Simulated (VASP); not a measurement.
Here is a VASP 6.6.1 calculation.

The input INCAR:

```
SYSTEM = CaO
PREC     = Accurate       ! precision mode
ENCUT    = 520            ! plane-wave cutoff, eV
EDIFF    = 1E-6           ! SCF threshold, eV
ISMEAR   = -1             ! smearing method
SIGMA    = 0.02           ! smearing width, eV
LREAL    = .False.        ! projectors in reciprocal space
LASPH    = .True.         ! aspherical terms in the spheres
NELM     = 100            ! most SCF steps
ALGO     = Normal         ! electronic algorithm
ISIF     = 2              ! what is computed and relaxed
LWAVE    = .False.        ! write WAVECAR
LCHARG   = .False.        ! write CHGCAR
GGA      = PE             ! functional
NBANDS   = 15             ! bands
```

The input KPOINTS:

```
regular mesh
0
Gamma
  8 8 8
  0 0 0
```

Contents of POSCAR:

```
CaO
1.0
    0.0000000000      2.5728442290      2.6067317416
    2.5728442290      0.0000000000      2.6067317416
    2.5728442290      2.5728442290      0.0000000000
Ca O
1 1
Direct
    0.0000000000      0.0000000000      0.0000000000
    0.2500000000      0.2500000000      0.2500000000
```

Potentials or basis: VASP PAW PBE potentials, release 64 (Ca_sv, O).

Command:

```console
$ cat potpaw_PBE.64/Ca_sv/POTCAR potpaw_PBE.64/O/POTCAR > POTCAR
$ mpirun -np 1 vasp_std > vasp.out
```

**Question.** Predict the band gap on the k mesh.

**Answer.** 3.41 eV (least direct gap 4.09 eV).

**Question.** Estimate the pressure.

**Answer.** 4.1 GPa.

Stress tensor (GPa, compression positive):
```
4.19 0.00 0.00
0.00 4.19 0.00
0.00 0.00 4.03
```

Caveat: the cell differs from its parent crystal (biaxial xy strain -1.3%); the cell stands under pressure; the structure was generated, so it needn't be the stable form of CaO. A k mesh can miss the band edges.

Run time: the PBE single point behind this (2 atoms in its input) took 30 s of wall time on one MPI rank of Intel Xeon Platinum 8488C (Sapphire Rapids). The host was shared, so the time is rough.
